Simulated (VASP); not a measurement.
# HgTe (P3_221) in VASP: notebook, part 2 of 2

VASP 6.6.1. Earlier steps stand in the parts before.

## Step 3: Single point, LDA

INCAR

```
SYSTEM = HgTe
  PREC = Accurate
  ENCUT = 500
  EDIFF = 1E-6
  ISMEAR = 0
  SIGMA = 0.01
  LREAL = .FALSE.
  LASPH = .TRUE.
  NELM = 120
  ALGO = Normal
  ISIF = 2
  LWAVE = .FALSE.
  LCHARG = .FALSE.
  NBANDS = 36
  GGA_COMPAT = .FALSE.
```

KPOINTS

```
regular mesh
0
G
  4 4 2
  0 0 0
```

POSCAR

```
HgTe
1.0
    4.6629260000      0.0000000000      0.0000000000
   -2.3314630000      4.0382120000      0.0000000000
    0.0000000000      0.0000000000     10.4080030000
Hg Te
3 3
Direct
    0.6883190000      0.6883190000      0.0000000000
    0.3116810000      0.0000000000      0.6666666667
    0.0000000000      0.3116810000      0.3333333333
    0.5137170000      0.5137170000      0.5000000000
    0.4862830000      0.0000000000      0.1666666667
    0.0000000000      0.4862830000      0.8333333333
```

Potentials or basis: VASP PAW LDA potentials, release 64 (Hg, Te).

Launch:

```sh
cat potpaw_LDA.64/Hg/POTCAR potpaw_LDA.64/Te/POTCAR > POTCAR
mpirun -np 1 vasp_std > vasp.out
```

OUTCAR:

```text
SYSTEM = HgTe
   PREC = Accurate
   ENCUT = 500
   EDIFF = 1E-6
   ISMEAR = 0
   LREAL = .FALSE.
   LASPH = .TRUE.
   NELM = 120
   ISIF = 2

 ion  position               nearest neighbor table
   1  0.688  0.688  0.000-   5 2.72   6 2.72   5 3.34   6 3.34   6 3.68   5 3.68
   2  0.312  0.000  0.667-   6 2.72   4 2.72   6 3.34   4 3.34   6 3.68   4 3.68
   3  0.000  0.312  0.333-   5 2.72   4 2.72   5 3.34   4 3.34   4 3.68   5 3.68
   4  0.514  0.514  0.500-   2 2.72   3 2.72   2 3.34   3 3.34   3 3.68   2 3.68
   5  0.486  0.000  0.167-   3 2.72   1 2.72   3 3.34   1 3.34   3 3.68   1 3.68
   6  0.000  0.486  0.833-   2 2.72   1 2.72   2 3.34   1 3.34   1 3.68   2 3.68

  LATTYP: Found a hexagonal cell.
 ALAT       =     4.6629260000
 C/A-ratio  =     2.2320755251

  Lattice vectors:

 A1 = (   4.6629260000,   0.0000000000,   0.0000000000)
 A2 = (  -2.3314630000,   4.0382120000,   0.0000000000)
 A3 = (   0.0000000000,   0.0000000000,  10.4080030000)

Analysis of symmetry for initial positions (statically):
=====================================================================
 Subroutine PRICEL returns:
 Original cell was already a primitive cell.

 Routine SETGRP: Setting up the symmetry group for a
 hexagonal supercell.

 Subroutine GETGRP returns: Found  6 space group operations
 (whereof  2 operations were pure point group operations)
 out of a pool of 24 trial point group operations.

The static configuration has the point symmetry C_2 .
 The point group associated with its full space group is D_3 .

Analysis of symmetry for dynamics (positions and initial velocities):
=====================================================================
 Subroutine PRICEL returns:
 Original cell was already a primitive cell.

 Routine SETGRP: Setting up the symmetry group for a
 hexagonal supercell.

 Subroutine GETGRP returns: Found  6 space group operations
 (whereof  2 operations were pure point group operations)
 out of a pool of 24 trial point group operations.

The dynamic configuration has the point symmetry C_2 .
 The point group associated with its full space group is D_3 .

 Subroutine INISYM returns: Found  6 space group operations
 (whereof  2 operations are pure point group operations),
 and found     1 'primitive' translations

----------------------------------------------------------------------------------------

                                     Primitive cell

  volume of cell :     195.9815

  direct lattice vectors                    reciprocal lattice vectors
     4.662926000  0.000000000  0.000000000     0.214457617  0.123817175  0.000000000
    -2.331463000  4.038212000  0.000000000     0.000000000  0.247634349  0.000000000
     0.000000000  0.000000000 10.408003000     0.000000000  0.000000000  0.096079911

  length of vectors
     4.662926000  4.662925678 10.408003000     0.247634332  0.247634349  0.096079911

  position of ions in fractional coordinates (direct lattice)
     0.688319000  0.688319000  0.000000000
     0.311681000  0.000000000  0.666666667
     0.000000000  0.311681000  0.333333333
     0.513717000  0.513717000  0.500000000
     0.486283000  0.000000000  0.166666667
     0.000000000  0.486283000  0.833333333

  ion indices of the primitive-cell ions
   primitive index   ion index
                 1           1
                 2           2
                 3           3
                 4           4
[... 25 lines left out ...]
 ===========================================

 Found      8 irreducible k-points:

 Following reciprocal coordinates:
            Coordinates               Weight
  0.000000  0.000000  0.000000      1.000000
  0.250000  0.000000  0.000000      6.000000
  0.500000  0.000000  0.000000      3.000000
  0.250000  0.250000  0.000000      6.000000
  0.000000  0.000000  0.500000      1.000000
  0.250000  0.000000  0.500000      6.000000
  0.500000  0.000000  0.500000      3.000000
  0.250000  0.250000  0.500000      6.000000
   k-points           NKPTS =      8   k-points in BZ     NKDIM =      8   number of bands    NBANDS=     36
   number of dos      NEDOS =    301   number of ions     NIONS =      6
   total plane-waves  NPLWV = 103680
   dimension x,y,z NGX =    36 NGY =   36 NGZ =   80
   dimension x,y,z NGXF=    72 NGYF=   72 NGZF=  160
   ions per type =               3   3
   NGX,Y,Z   is equivalent  to a cutoff of  12.83, 12.83, 12.78 a.u.
   NGXF,Y,Z  is equivalent  to a cutoff of  25.67, 25.67, 25.56 a.u.
 SYSTEM =  HgTe
   PREC   = accura    normal or accurate (medium, high low for compatibility)
   ISTART =      0    job   : 0-new  1-cont  2-samecut
   ICHARG =      2    charge: 1-file 2-atom 10-const
   ISPIN  =      1    spin polarized calculation?
   LNONCOLLINEAR =      F non collinear calculations
   LSORBIT =      F    spin-orbit coupling
   LASPH  =      T    aspherical Exc in radial PAW
   ENCUT  =  500.0 eV  36.75 Ry    6.06 a.u.   8.50  8.50 18.98*2*pi/ulx,y,z
   NELM   =    120;   NELMIN=  2; NELMDL= -5     # of ELM steps
   EDIFF  = 0.1E-05   stopping-criterion for ELM
   LREAL  =      F    real-space projection
[... 7 lines left out ...]
   TEBEG  =    0.0;   TEEND  =   0.0 temperature during run
   PSTRESS=    0.0 pullay stress
   NELECT =      54.0000    total number of electrons
   NUPDOWN=      -1.0000    fix difference up-down
   EMIN   =  10.00;   EMAX   =-10.00  energy-range for DOS
   EFERMI =   0.00;   METHOD = LEGACY
   ISMEAR =     0;   SIGMA  =   0.01  broadening in eV -4-tet -1-fermi 0-gaus
   EFERMI_NEDOS =   21; number of points for ismear=-14 and -15
   IALGO  =     38    algorithm
   IMIX   =      4    mixing-type and parameters
     AMIX     =   0.40;   BMIX     =  1.00
     AMIX_MAG =   1.60;   BMIX_MAG =  1.00
  volume/ion in A,a.u.               =      32.66       220.42
  Fermi-wavevector in a.u.,A,eV,Ry     =   1.065290  2.013106 15.440465  1.134842
  Thomas-Fermi vector in A             =   2.200836
   LORBIT       =      0    0 simple, 1 ext, 2 COOP (PROOUT), +10 PAW based schemes
   GGA     = CA    functional components
   LHFCALC =     F    Hartree Fock is set to
   AEXX    =    0.0000 exact exchange contribution
   IVDW    =     0    specifies the selected vdW correction
   LEPSILON=     F    determine dielectric tensor
   LRPA    =     F    only Hartree local field effects (RPA)
 non-spin polarized calculation
 Gauss-broadening in eV      SIGMA  =   0.01
  energy-cutoff  :      500.00
  volume of cell :      195.98
 maximum number of plane-waves:      5018
 NGX is ok and might be reduce to    36
   NGX = 17   NGY = 17   NGZ = 37

 number of electron      54.0000001 magnetization

 Free energy of the ion-electron system (eV)
  ---------------------------------------------------
  ext. energy  EPLUGINS =         0.00000000
  ---------------------------------------------------
  free energy    TOTEN  =       -14.58075131 eV

  energy without entropy =      -14.58075131  energy(sigma->0) =      -14.58075131

 E-fermi :   3.1169     XC(G=0):  -9.4104

 val. band max:        3.0406032272   @ k =   0.0000   0.0000   0.5000
 cond. band min:       3.6360610359   @ k =   0.0000   0.0000   0.0000
 fundamental gap:      0.5954578087
 Fermi energy:         3.1169124366

 k-point     1 :       0.0000    0.0000    0.0000
  band No.  band energies     occupation
      1      -8.8803      2.00000
      2      -8.0287      2.00000
      3      -8.0287      2.00000
      4      -4.2694      2.00000
      5      -4.2694      2.00000
      6      -4.0059      2.00000
[... 301 lines left out ...]
     35       8.3676      0.00000
     36       8.6230      0.00000

------------------------ aborting loop because EDIFF is reached ----------------------------------------

  FORCE on cell =-STRESS in cart. coord.  units (eV):
  Direction    XX          YY          ZZ          XY          YZ          ZX
  --------------------------------------------------------------------------------------
  -------------------------------------------------------------------------------------
  Total       -3.2280414     -3.2280408     -3.8290685      0.0000000      0.0000000      0.0000000
  in kB      -26.3897106    -26.3897058    -31.3031955      0.0000000      0.0000000      0.0000000
  external PRESSURE =     -28.0275373 kB  Pullay stress =       0.0000000 kB

 VOLUME and BASIS-vectors are now :
 -----------------------------------------------------------------------------
  energy-cutoff  :      500.00
  volume of cell :      195.98
      direct lattice vectors                 reciprocal lattice vectors
     4.662926000  0.000000000  0.000000000     0.214457617  0.123817175  0.000000000
    -2.331463000  4.038212000  0.000000000     0.000000000  0.247634349  0.000000000
     0.000000000  0.000000000 10.408003000     0.000000000  0.000000000  0.096079911

 POSITION                                       TOTAL-FORCE (eV/Angst)
 -----------------------------------------------------------------------------------
      1.60479      2.77958      0.00000        -0.019763     -0.034230     -0.000000
      1.45335      0.00000      6.93867         0.039526     -0.000000      0.000000
     -0.72667      1.25863      3.46933        -0.019763      0.034230     -0.000000
      1.19771      2.07450      5.20400        -0.037793     -0.065460      0.000000
      2.26750      0.00000      1.73467         0.075586     -0.000000      0.000000
     -1.13375      1.96371      8.67334        -0.037793      0.065460      0.000000
 -----------------------------------------------------------------------------------
    total drift:                                0.000002      0.000003     -0.000000

  FREE ENERGIE OF THE ION-ELECTRON SYSTEM (eV)
  ---------------------------------------------------
  free  energy   TOTEN  =       -14.5807513146 eV

  energy  without entropy=      -14.5807513146  energy(sigma->0) =      -14.58075131
```

Wall time 60 s (1 thread of AMD EPYC (Zen 3), shared host); peak memory 0.23 GiB.

What came out:

```
Free energy            : -14.5808 eV
Pressure               : -2.8 GPa
Largest force          : 0.076 eV/Å
Band gap on the k mesh : 0.60 eV (least direct gap 0.77 eV)
```

Forces on the atoms (eV/Å):
```
Hg  -0.020 -0.034  0.000
Hg   0.040  0.000  0.000
Hg  -0.020  0.034  0.000
Te  -0.038 -0.065  0.000
Te   0.076  0.000  0.000
Te  -0.038  0.065  0.000
```

Stress tensor (GPa, compression positive):
```
-2.64  0.00  0.00
 0.00 -2.64  0.00
 0.00  0.00 -3.13
```

Levels at points of the mesh, in eV from the valence-band top:
| k point | band 23 | band 24 | band 25 | band 26 | band 27 | band 28 | band 29 | band 30 | band 31 | band 32 |
| --- | --- | --- | --- | --- | --- | --- | --- | --- | --- | --- |
| (0.00, 0.00, 0.00) | -1.25 | -1.25 | -0.19 | -0.17 | -0.17 | 0.60 | 2.09 | 2.09 | 3.01 | 3.01 |
| (0.50, 0.00, 0.00) | -2.36 | -2.03 | -1.31 | -1.05 | -0.87 | 0.66 | 1.52 | 1.72 | 2.52 | 4.23 |
| (0.00, 0.00, 0.50) | -1.27 | -1.27 | -0.26 | -0.26 | 0.00 | 1.40 | 1.40 | 2.00 | 2.60 | 3.94 |
| (0.50, 0.00, 0.50) | -2.34 | -2.04 | -1.93 | -1.05 | -0.77 | 0.97 | 1.55 | 2.25 | 2.59 | 3.61 |

Caveat: spin-orbit coupling is left out, which moves the levels of the heavy elements. A k mesh can miss the band edges.

## Step 4: Single point, LDA

INCAR

```
PREC = Accurate
ENCUT = 500
EDIFF = 1E-6
ISMEAR = 0
SIGMA = 0.01
LREAL = F
LASPH = T
NELM = 120
ALGO = Normal
ISIF = 2
LWAVE = F
LCHARG = F
NBANDS = 36
GGA_COMPAT = F
```

KPOINTS

```
regular mesh
0
Gamma
  2 2 1
```

POSCAR is that of step 3.

Launch:

```sh
cat potpaw_LDA.64/Hg/POTCAR potpaw_LDA.64/Te/POTCAR > POTCAR
mpirun -np 1 vasp_std > vasp.out
```

Run time: 13 s. Hardware: 1 thread of Intel Xeon 8481C, shared host; peak memory 0.24 GiB.

Results (log left out):

```
Free energy            : -13.4185 eV
Pressure               : -0.5 GPa
Largest force          : 0.129 eV/Å
Band gap on the k mesh : 0.72 eV
```

Forces on the atoms (eV/Å):
```
Hg  -0.046 -0.080  0.000
Hg   0.092  0.000  0.000
Hg  -0.046  0.080  0.000
Te  -0.065 -0.112  0.000
Te   0.129  0.000  0.000
Te  -0.065  0.112  0.000
```

Stress tensor (GPa, compression positive):
```
 0.56  0.00  0.00
 0.00  0.56  0.00
 0.00  0.00 -2.56
```

Levels at points of the mesh, in eV from the valence-band top:
| k point | band 23 | band 24 | band 25 | band 26 | band 27 | band 28 | band 29 | band 30 | band 31 | band 32 |
| --- | --- | --- | --- | --- | --- | --- | --- | --- | --- | --- |
| (0.00, 0.00, 0.00) | -1.10 | -1.10 | -0.01 | 0.00 | 0.00 | 0.72 | 2.19 | 2.19 | 3.08 | 3.08 |
| (0.50, 0.00, 0.00) | -2.23 | -1.89 | -1.17 | -0.91 | -0.72 | 0.75 | 1.61 | 1.82 | 2.60 | 4.31 |

Caveat: the k points lie up to 0.78 Å⁻¹ apart; spin-orbit coupling is left out, which moves the levels of the heavy elements. A k mesh can miss the band edges.

## Step 5: Overview

```tsv
k mesh	gap on the mesh (eV)	pressure (GPa)	largest force (eV/Å)
3 × 3 × 1	0.75	-2.3	0.09
4 × 4 × 2	0.60	-2.8	0.08
2 × 2 × 1	0.72	-0.5	0.13
```

Alike in all rows: task single point; level LDA; potentials or basis VASP PAW LDA potentials, release 64 (Hg, Te); no spin polarisation; cell as given; cutoff (eV) 500; smearing gaussian 0.01 eV.

Caveats: some runs use coarse meshes; spin-orbit coupling is left out, which moves the levels of the heavy elements.

Absolute energies hang on the potentials; compare differences alone.
